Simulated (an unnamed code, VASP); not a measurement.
## Sn in VASP and in the unnamed code

File INCAR:

```
PREC = Accurate
ENCUT = 600
EDIFF = 1E-6
ISMEAR = -1
SIGMA = 0.05
LREAL = F
LASPH = T
NELM = 100
ALGO = Normal
ISIF = 3
LWAVE = F
LCHARG = F
GGA = RP
IVDW = 12
IBRION = 2
NSW = 60
EDIFFG = -0.01
```

File KPOINTS:

```
Automatic mesh
0
Gamma
  11 11 11
```

The input POSCAR:

```
Sn
1.0
   -1.7265390000      1.7755470000      2.3383420000
    1.7265390000     -1.7755470000      2.3383420000
    1.7265390000      1.7755470000     -2.3383420000
Sn
1
Direct
    0.0000000000      0.0000000000      0.0000000000
```

The input input.yaml:

```yaml
crystal:
  lattice:
    - [-1.726539, 1.775547, 2.338342]
    - [1.726539, -1.775547, 2.338342]
    - [1.726539, 1.775547, -2.338342]
  atoms:
    - { symbol: Sn, position: [0.0, 0.0, 0.0] }
hamiltonian:
  xc: rpbe
  pseudopotentials: { kind: paw }
  dispersion: d3bj
kpoints:
  mp_grid: { grid: [11, 11, 11] }
scf:
  occupations: { method: fermi_dirac, width: 0.05 }
output:
  forces: true
  stress: true
  eigenvalues: true
  write_density: true
  write_potential: true
  elf: true
  volumetric_format: npy
relax:
  f_tol: 0.01
  max_steps: 40
  cell: { stress_tol: 0.05 }
```

Alike in both runs: task relaxation of cell and atoms; functional RPBE; dispersion D3(BJ); k mesh 11 × 11 × 11; occupations fermi-dirac, width 0.05 eV; no spin polarisation.

```csv
,VASP,unnamed code
version,VASP 6.6.1,unnamed code
potentials or method,"VASP PAW PBE potentials, release 64 (Sn_d)",unnamed-code PAW
plane-wave cutoff (eV),600,420
valence electrons in the cell,14,14
```

```csv
,VASP,unnamed code,unnamed code less VASP
"gap on the k mesh at the Fermi level, each at its own relaxed structure (eV)",none,none,-
relaxed volume (Å³/atom),20.84,20.84,+0.004
relaxed length of the cell vector where the two differ most in proportion (Å),3.089,3.089,+0.0004
```

VASP's potentials were made for PBE, not for RPBE. A gap of «none» marks a metal or a gap that the smearing closes.

Noted on VASP's run: the volume moved by over 15 %. Noted on the unnamed code's run: the volume moved by over 15 %; the plane-wave basis is chosen anew once the cell has moved, so the energies of steps on either side of that aren't comparable.

Run times:

- unnamed code: 19 s of wall time on 2 threads of an Arm Neoverse V2, started by `dft run input.yaml --threads 2 --pin off --max-ram 5632MiB --backend cpu --events-out ev --progress --plain --runs-dir out`.

Each time is that of a single run on a shared host, so it is rough. The unnamed code's time covers its whole relaxation, of 10 steps. The unnamed code was a development build.
